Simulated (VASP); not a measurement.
Wanted: the native input for a VASP 6.6.1 run.

| Property | Result |
| --- | --- |
| Task | single point |
| Functional | PBEsol |
| Potentials or basis | VASP PAW PBE potentials, release 64 (W_sv, Se, Zr_sv) |
| Cutoff | 400 eV |
| k mesh | 1 × 1 × 1, shifted |
| Occupations | fermi-dirac, width 0.01 eV |
| Spin | no spin polarisation |
| Dipole correction | no |
| Further INCAR settings | LREAL = Auto; ALGO = Normal; EDIFF = 1e-06; NBANDS = 262 |

The structure of ZrW17Se35 (a cell with a defect) lies in POSCAR:

```
ZrW17Se35
1.0
    9.7497821400      0.0000000800      0.0000000000
   -4.8748911500      8.4435589800      0.0000000000
    0.0000000000      0.0000000000     12.8261208300
W Se Zr
17 35 1
Direct
    0.2207940800      0.1108627700      0.7493624400
    0.1085555900      0.2246597700      0.2458235100
    0.2209542400      0.4447997400      0.7502861700
    0.1105109000      0.5459015300      0.2459221500
    0.2208855300      0.7779204000      0.7491900900
    0.1126135300      0.8897056100      0.2528632300
    0.5539127300      0.1109457600      0.7491813200
    0.4431985200      0.2180876100      0.2518131700
    0.5540624600      0.4445894900      0.7492497800
    0.5540938400      0.7779074000      0.7492346600
    0.4445631000      0.8903001400      0.2510393300
    0.8875750400      0.1111964700      0.7493603900
    0.7814503400      0.2223022500      0.2499140800
    0.8875455500      0.4447179800      0.7493645300
    0.7808570700      0.5524633600      0.2540388900
    0.8877958900      0.7781170300      0.7491104500
    0.7874059200      0.9065444800      0.2545234900
    0.1101533800      0.2210597200      0.8819435000
    0.2199963900      0.1200850700      0.3830449500
    0.1111932400      0.2228815800      0.6171982800
    0.2209084500      0.1114125300      0.1179819300
    0.1099213600      0.5559356900      0.8822054600
    0.1106520700      0.5547710500      0.6169132400
    0.2130998000      0.4393293200      0.1030992400
    0.1100677900      0.8881445200      0.8821822300
    0.2209012500      0.7666156200      0.3813190300
    0.1102296300      0.8883107800      0.6162696900
    0.2197767000      0.7759284200      0.1191248600
    0.4437339300      0.2218730700      0.8820603100
    0.5569322800      0.1115009700      0.3837659100
    0.4433365100      0.2217363100      0.6166277100
    0.5552451800      0.1108131100      0.1182851900
    0.4443832700      0.5556532300      0.8824078600
    0.5564471300      0.4401835400      0.3856425500
    0.4425904200      0.5547184100      0.6167971000
    0.5562303000      0.4438195000      0.1227541900
    0.4436563400      0.8884011400      0.8821612300
    0.5603814400      0.7849806300      0.3830317300
    0.4435284600      0.8882327100      0.6164517300
    0.5601882100      0.7802832500      0.1236408800
    0.7763870900      0.2217845800      0.8819344600
    0.9023948200      0.1290027900      0.3871512800
    0.7770731000      0.2221742300      0.6168332300
    0.8897742100      0.1131470200      0.1129027500
    0.7767237800      0.5552126000      0.8820719100
    0.8979504400      0.4424557200      0.3832289000
    0.7769650800      0.5550471800      0.6166333400
    0.8890485000      0.4459302700      0.1169584900
    0.7767484000      0.8881464200      0.8819417700
    0.8891780600      0.7794252800      0.3840286200
    0.7771188100      0.8889172200      0.6164843300
    0.8872735000      0.7788025100      0.1239941400
    0.4132200800      0.5394889600      0.2562593700
```

The input as run:

INCAR

```
SYSTEM = ZrW17Se35
  PREC = Accurate
  ENCUT = 400
  EDIFF = 1E-6
  ISMEAR = -1
  SIGMA = 0.01
  LREAL = Auto
  LASPH = .TRUE.
  NELM = 120
  ALGO = Normal
  ISIF = 2
  LWAVE = .FALSE.
  LCHARG = .TRUE.
  GGA = PS
  LELF = .TRUE.
  LVHAR = .TRUE.
  NBANDS = 262
  GGA_COMPAT = .FALSE.
```

KPOINTS

```
Automatic mesh
0
Gamma
  1 1 1
  0.25 0.25 0.25
```

Potentials or basis: VASP PAW PBE potentials, release 64 (W_sv, Se, Zr_sv).

The run is started by

```bash
$ cat potpaw_PBE.64/W_sv/POTCAR potpaw_PBE.64/Se/POTCAR potpaw_PBE.64/Zr_sv/POTCAR > POTCAR
$ mpirun -np 1 vasp_std > vasp.out
```

Results of the run:

```json
{
  "Pressure": "0.2 GPa",
  "Largest force": "0.304 eV/Å",
  "Band gap on the k mesh": "0.14 eV"
}
```

Caveat: the PAW data sets were made with another functional, which shifts forces and pressure a little; spin-orbit coupling is left out, which moves the levels of the heavy elements.

Wall time 35 min on 1 thread of Intel(R) Xeon(R) Platinum 8375C CPU @ 2.90GHz (Ice Lake), with other jobs on the host, peak memory 1.1 GiB.
